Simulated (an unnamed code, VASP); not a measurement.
**One calculation of SiO2, two programs**

```
Si O
1.0
     4.27379    0.00000    0.00000
     0.00000    4.27379    0.00000
     0.00000    0.00000    2.69955
Si O
2 4
Direct
  0.00000 0.00000 0.00000
  0.50000 0.50000 0.50000
  0.30778 0.30778 0.00000
  0.19222 0.80778 0.50000
  0.69222 0.69222 0.00000
  0.80778 0.19222 0.50000
```

Alike in both runs: functional RPBE; k mesh 6 × 6 × 8; no spin polarisation.

The unnamed code relaxed the structure, and its values are those at the end. VASP's run is a single point on that final structure, the one shown.

```csv
,VASP,unnamed code
version,VASP 6.6.1,unnamed code
potentials or method,"VASP PAW PBE potentials, release 64 (Si, O), cutoff 520 eV","plane waves, PAW"
occupations,"gaussian, width 0.01 eV",fixed
valence electrons in the cell,32,32
```

```csv
,VASP,unnamed code,unnamed code less VASP
pressure (GPa),-0.6,0.0,+0.59
```

VASP's potentials were made for PBE, not for RPBE.
